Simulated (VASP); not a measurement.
# LiF (Fm-3m) in VASP: a series of runs, part 3 of 3

VASP 6.6.1.

### 4 Elastic constants, PBEsol

This run uses another cell than the first one, of 8.05 Å³/atom.

INCAR

```
  PREC = Accurate
  ENCUT = 600
  EDIFF = 1E-8
  ISMEAR = 0
  SIGMA = 0.01
  LREAL = F
  LASPH = T
  NELM = 80
  ALGO = Normal
  ISIF = 3
  LWAVE = F
  LCHARG = F
  GGA = PS
  NBANDS = 12
  IBRION = 6
  NFREE = 2
  POTIM = 0.015
  NSW = 1
```

KPOINTS

```
regular mesh
0
Gamma
  10 10 10
```

POSCAR

```
LiF
1.0
    0.0000000000      2.0039662102      2.0039662102
    2.0039662102      0.0000000000      2.0039662102
    2.0039662102      2.0039662102      0.0000000000
Li F
1 1
Direct
    0.0000000000      0.0000000000      0.0000000000
    0.5000000000      0.5000000000      0.5000000000
```

Potentials or basis: VASP PAW PBE potentials, release 64 (Li_sv, F).

On the command line:

```console
> cat potpaw_PBE.64/Li_sv/POTCAR potpaw_PBE.64/F/POTCAR > POTCAR
> mpirun -np 1 vasp_std > vasp.out
```

OUTCAR:

```text
PREC = Accurate
   ENCUT = 600
   EDIFF = 1E-8
   ISMEAR = 0
   LREAL = F
   LASPH = T
   NELM = 80
   ISIF = 3
   GGA = PS
   IBRION = 6
   NFREE = 2
   POTIM = 0.015
   NSW = 1

 ion  position               nearest neighbor table
   1  0.000  0.000  0.000-   2 2.00   2 2.00   2 2.00   2 2.00   2 2.00   2 2.00
   2  0.500  0.500  0.500-   1 2.00   1 2.00   1 2.00   1 2.00   1 2.00   1 2.00

  LATTYP: Found a face centered cubic cell.
 ALAT       =     4.0079324204

  Lattice vectors:

 A1 = (   0.0000000000,   2.0039662102,   2.0039662102)
 A2 = (   2.0039662102,   0.0000000000,   2.0039662102)
 A3 = (   2.0039662102,   2.0039662102,   0.0000000000)

Analysis of symmetry for initial positions (statically):
=====================================================================
 Subroutine PRICEL returns:
 Original cell was already a primitive cell.

 Routine SETGRP: Setting up the symmetry group for a
 face centered cubic supercell.

 Subroutine GETGRP returns: Found 48 space group operations
 (whereof 48 operations were pure point group operations)
 out of a pool of 48 trial point group operations.

The static configuration has the point symmetry O_h .

Analysis of symmetry for dynamics (positions and initial velocities):
=====================================================================
 Subroutine PRICEL returns:
 Original cell was already a primitive cell.

[... 726 lines left out ...]
  in kB       -4.8699611     -5.2396799     -5.2396799      0.0000000     -0.0000000     -0.0000000
  external PRESSURE =      -5.1164403 kB  Pullay stress =       0.0000000 kB
[... 17 lines left out ...]
  FREE ENERGIE OF THE ION-ELECTRON SYSTEM (eV)
  ---------------------------------------------------
  free  energy   TOTEN  =        -9.8550997572 eV

  energy  without entropy=       -9.8550997572  energy(sigma->0) =       -9.85509976

 INTERNAL STRAIN TENSORS FROM STRAINED CELLS
 ============================================

 INTERNAL STRAIN TENSOR FOR ION    1 for displacements in x,y,z  (eV/Angst):
          X           Y           Z          XY          YZ          ZX
  --------------------------------------------------------------------------------
  x     0.00000     0.00000    -0.00000     0.00000     0.00000     0.00000
  y     0.00000     0.00000     0.00000    -0.00000     0.00000     0.00000
  z    -0.00000    -0.00000     0.00000     0.00000    -0.00000     0.00000

 INTERNAL STRAIN TENSORS FROM DISPLACED ATOMS
 ============================================

 INTERNAL STRAIN TENSOR FOR ION    1 for displacements in x,y,z  (eV/Angst):
          X           Y           Z          XY          YZ          ZX
  --------------------------------------------------------------------------------
  x     0.00000     0.00000     0.00000     0.00000     0.00000     0.00000
  y     0.00000     0.00000     0.00000     0.00000     0.00000     0.00000
  z     0.00000     0.00000     0.00000     0.00000     0.00000     0.00000

 INTERNAL STRAIN TENSOR FOR ION    2 for displacements in x,y,z  (eV/Angst):
          X           Y           Z          XY          YZ          ZX
  --------------------------------------------------------------------------------
  x     0.00000     0.00000     0.00000     0.00000     0.00000     0.00000
  y     0.00000     0.00000     0.00000     0.00000     0.00000     0.00000
  z     0.00000     0.00000     0.00000     0.00000     0.00000     0.00000

 Eigenvectors and eigenvalues of the dynamical matrix
 ----------------------------------------------------

   1 f  =    9.289533 THz    58.367855 2PiTHz  309.865455 cm-1    38.418403 meV
             X         Y         Z           dx          dy          dz
      0.000000  0.000000  0.000000    -0.854799    0.000000    0.000000
      2.003966  2.003966  2.003966     0.518958    0.000000    0.000000
[... 21 lines left out ...]
   6 f/i=    0.002246 THz     0.014114 2PiTHz    0.074928 cm-1     0.009290 meV
             X         Y         Z           dx          dy          dz
      0.000000  0.000000  0.000000     0.000000   -0.326145   -0.403668
      2.003966  2.003966  2.003966     0.000000   -0.537207   -0.664899

--------------------------------------------------------------------------------------------------------

 ELASTIC MODULI CONTR FROM IONIC RELAXATION (kBar)
 Direction    XX          YY          ZZ          XY          YZ          ZX
 --------------------------------------------------------------------------------
 XX           0.0000      0.0000      0.0000      0.0000      0.0000      0.0000
 YY           0.0000      0.0000      0.0000      0.0000      0.0000      0.0000
 ZZ           0.0000      0.0000      0.0000      0.0000      0.0000      0.0000
 XY           0.0000      0.0000      0.0000      0.0000      0.0000      0.0000
 YZ           0.0000      0.0000      0.0000      0.0000      0.0000      0.0000
 ZX           0.0000      0.0000      0.0000      0.0000      0.0000      0.0000
 --------------------------------------------------------------------------------

 TOTAL ELASTIC MODULI (kBar)
 Direction    XX          YY          ZZ          XY          YZ          ZX
 --------------------------------------------------------------------------------
 XX        1271.5738    433.6956    433.6956     -0.0000     -0.0000     -0.0000
 YY         433.6956   1271.5738    433.6956      0.0000      0.0000      0.0000
 ZZ         433.6956    433.6956   1271.5738      0.0000      0.0000      0.0000
 XY          -0.0000      0.0000      0.0000    610.1748     -0.0000      0.0000
 YZ          -0.0000      0.0000      0.0000     -0.0000    610.1748      0.0000
 ZX          -0.0000      0.0000      0.0000      0.0000      0.0000    610.1748
 --------------------------------------------------------------------------------
```

OSZICAR:

```text
N       E                     dE             d eps       ncg     rms          rms(c)
DAV:   1     0.360869347290E+02    0.36087E+02   -0.58552E+03  1160   0.926E+02
DAV:   2    -0.900763587879E+01   -0.45095E+02   -0.43932E+02  1344   0.202E+02
DAV:   3    -0.102656817506E+02   -0.12580E+01   -0.12544E+01  1516   0.294E+01
DAV:   4    -0.102796412149E+02   -0.13959E-01   -0.13958E-01  1300   0.313E+00
[... 184 lines left out ...]
DAV:   4    -0.985509674190E+01    0.30081E-04   -0.18053E-04  2860   0.135E-01    0.128E-02
DAV:   5    -0.985509986871E+01   -0.31268E-05   -0.20524E-05  2788   0.370E-02    0.909E-03
DAV:   6    -0.985509978476E+01    0.83951E-07   -0.11970E-06  2900   0.135E-02    0.138E-03
DAV:   7    -0.985509976622E+01    0.18538E-07   -0.35712E-07  2912   0.499E-03    0.622E-04
DAV:   8    -0.985509975718E+01    0.90388E-08   -0.11645E-08  2348   0.112E-03
  17 F= -.98550998E+01 E0= -.98550998E+01  d E =-.220768E-92
```

stdout:

```text
POSCAR found type information on POSCAR LiF
 POSCAR found :  2 types and       2 ions
 scaLAPACK will be used
 -----------------------------------------------------------------------------
|                                                                             |
|                                                                             |
|     You enforced a specific xc type in the INCAR file but a different       |
|     I HOPE YOU KNOW WHAT YOU ARE DOING!                                     |
[... 32 lines left out ...]
 Finite differences progress:
 bond charge predicted
 Finite differences progress:
 bond charge predicted
 Finite differences progress:
 bond charge predicted
 Finite differences progress:
 bond charge predicted
 Finite differences progress:
 bond charge predicted
 Finite differences progress:
 bond charge predicted
 Finite differences progress:
```

It took 4.6 min on 1 thread of Intel Xeon Platinum 8488C (Sapphire Rapids), shared host; peak memory 0.23 GiB.

Results:

```
Elastic constants C11, C12, C44                         : 127, 43, 61 GPa
Voigt bulk modulus                                      : 71 GPa
Highest phonon frequency at Γ, LO-TO splitting left out : 310 cm⁻¹
```

Phonon frequencies in cm⁻¹ (negative: imaginary):
```tsv
q point	frequencies
(0.000, 0.000, 0.000)	0 0 0 310 310 310
```

Elastic tensor in Voigt notation (GPa, in the Cartesian axes of the cell as first typed):
```
127  43  43   0   0   0
 43 127  43   0   0   0
 43  43 127   0   0   0
  0   0   0  61   0   0
  0   0   0   0  61   0
  0   0   0   0   0  61
```

Clamped-ion elastic tensor (GPa):
```
127  43  43   0   0   0
 43 127  43   0   0   0
 43  43 127   0   0   0
  0   0   0  61   0   0
  0   0   0   0  61   0
  0   0   0   0   0  61
```

Note on the elastic constants: the cell is under a tension of 0.52 GPa (a pressure of −0.52 GPa), the mean of the first three numbers on the first "in kB" line of OUTCAR. That line isn't among those quoted here. VASP's IBRION = 6 tables leave the pressure out of the nine constants of the upper-left block (C11, C12, …, C33). This is a convention, and it matters only for a stressed cell: the moduli and the test of stability need the slopes of stress against strain, which include it. So 0.52 GPa was taken from those nine, and the others, such as C44, are unchanged. The table in the OUTCAR excerpt is as VASP printed it.

Caveat: the cutoff is under 1.25 times the usual one of these potentials, so pressure, stress and relaxed cells hold a basis-set (Pulay) error; the PAW data sets were made with another functional, which shifts forces and pressure a little.
